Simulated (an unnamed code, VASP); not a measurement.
One calculation of CaF2, two programs

Contents of INCAR:

```
SYSTEM = CaF2
  ALGO = Normal
  EDIFF = 1E-6
  ENCUT = 600
  GGA = PS
  GGA_COMPAT = .False.
  ISIF = 2
  ISMEAR = 0
  LASPH = .True.
  LCHARG = .False.
  LREAL = .False.
  LWAVE = .False.
  NBANDS = 19
  NELM = 120
  PREC = Accurate
  SIGMA = 0.01
```

File KPOINTS:

```
k-points
0
Gamma
  5 5 6
  0 0 0
```

The input POSCAR:

```
CaF2
1.0
    3.7495730000      0.0000000000      0.0000000000
    0.0000000000      3.7495730000      0.0000000000
    0.0000000000      0.0000000000      3.0228940000
Ca F
1 2
Direct
    0.0000000000      0.0000000000      0.5000000000
    0.0000000000      0.5000000000      0.0000000000
    0.5000000000      0.0000000000      0.0000000000
```

Input for the unnamed code:

```yaml
crystal:
  lattice:
    a: 3.749573
    b: 3.749573
    c: 3.022894
    alpha: 90.0
    beta: 90.0
    gamma: 90.0
  atoms:
    - { symbol: Ca, position: [0.0, 0.0, 0.5] }
    - { symbol: F, position: [0.0, 0.5, 0.0] }
    - { symbol: F, position: [0.5, 0.0, 0.0] }
basis:
  ecutwfc: 450.0
kpoints:
  mp_grid:
    grid: [5, 5, 6]
hamiltonian:
  xc: pbesol
scf:
  convergence:
    dr2_threshold: 1.0e-07
  occupations:
    method: fixed
output:
  forces: true
  stress: true
```

Alike in both runs: task single point; functional PBEsol; k mesh 5 × 5 × 6; no spin polarisation.

|  | VASP | unnamed code |
| --- | --- | --- |
| version | VASP 6.6.1 | unnamed code |
| potentials or method | VASP PAW PBE potentials, release 64 (Ca_sv, F), cutoff 600 eV | plane waves, PAW |
| occupations | gaussian, width 0.01 eV | fixed |
| valence electrons in the cell | 24 | 24 |

```tsv
	VASP	unnamed code	unnamed code less VASP
pressure (GPa)	-3.8	-3.9	-0.13
traceless stress, the component that is largest in VASP (GPa)	-0.16	-0.27	-0.111
```

VASP's potentials were made for PBE, not for PBEsol. The unnamed code's warnings: stress scf threshold loose.
